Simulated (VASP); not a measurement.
Input of a VASP 6.6.1 run:

The input INCAR:

```
PREC     = Accurate       # precision mode
ENCUT    = 520            # plane-wave cutoff, eV
EDIFF    = 1E-7           # SCF threshold, eV
ISMEAR   = -1             # smearing method
SIGMA    = 0.1            # smearing width, eV
LREAL    = Auto         
LASPH    = True           # aspherical terms in the spheres
NELM     = 80             # most SCF steps
ALGO     = Normal         # electronic algorithm
ISIF     = 2              # what is computed and relaxed
LWAVE    = False          # write WAVECAR
LCHARG   = False          # write CHGCAR
GGA      = PE             # functional
NBANDS   = 100            # bands
```

Contents of KPOINTS:

```
Automatic mesh
0
Gamma
  2 3 1
```

File POSCAR:

```
GaPt16
1.0
    7.8400000000      0.0000000000      0.0000000000
    0.0000000000      5.5437170000      0.0000000000
    0.0000000000      0.0000000000     16.1577880000
Pt Ga
16 1
Direct
    0.2500000000      0.2499947238      0.0618896596
    0.7500000000      0.2499947238      0.0618896596
    0.2500000000      0.7500022097      0.0618896596
    0.7500000000      0.7500022097      0.0618896596
    0.0114285714      0.0029583040      0.1382429328
    0.4988520408      0.0069808758      0.1317011957
    0.0005612245      0.4949026078      0.1331803586
    0.4973852041      0.4899239986      0.1257969222
    0.2276658163      0.2821933371      0.2379719303
    0.7595408163      0.2026438218      0.2336087093
    0.2500510204      0.7666877656      0.2372973330
    0.7482015306      0.7350483439      0.2292145435
   -0.0095153061     -0.0129335606      0.3261337505
    0.4831505102      0.0276890036      0.3175001430
   -0.0199872449      0.4933513020      0.3146717855
    0.5066709184      0.5077459762      0.3115030349
    0.2521173469      0.7260291245      0.3910312476
```

Potentials or basis: VASP PAW PBE potentials, release 64 (Pt, Ga_d).

The run is started by

```sh
$ cat potpaw_PBE.64/Pt/POTCAR potpaw_PBE.64/Ga_d/POTCAR > POTCAR
$ mpirun -np 1 vasp_std > vasp.out
```

Q: What does it give for the largest force?

A: 1.963 eV/Å.

Q: What does it give for the band gap on the k mesh?

A: Zero (an odd number of electrons rules out a gap without spin polarisation).

Forces in eV/Å, atoms in the order of the input:
```
Pt  -0.236 -0.144 -0.727
Pt   0.430 -0.270 -0.300
Pt  -0.016  0.013 -0.457
Pt   0.302  0.210 -0.242
Pt  -0.789 -0.544  0.102
Pt  -0.001 -0.872  0.586
Pt  -0.078  0.583  0.196
Pt   0.186  0.952  0.873
Pt   1.141 -1.207  0.197
Pt  -0.790  1.786  0.197
Pt  -0.338  0.284 -0.887
Pt  -0.130 -0.329  0.274
Pt   0.434 -0.163 -0.211
Pt   0.341 -0.425 -0.184
Pt   0.178  0.123  0.788
Pt  -0.603 -0.010  0.103
Ga  -0.030  0.013 -0.312
```

Caveat: the k points lie up to 0.40 Å⁻¹ apart, too coarse for converged energies and pressures of a metal; the atoms stand as in a frame of molecular dynamics; there is no dipole correction, which matters where the two faces differ; spin-orbit coupling is left out, which moves the levels of the heavy elements.

Run time: the PBE single point behind this (17 atoms in its input) took 10 min (wall time) on one MPI rank of AMD EPYC 9R14 (Zen 4). The host was shared, so the time is rough.
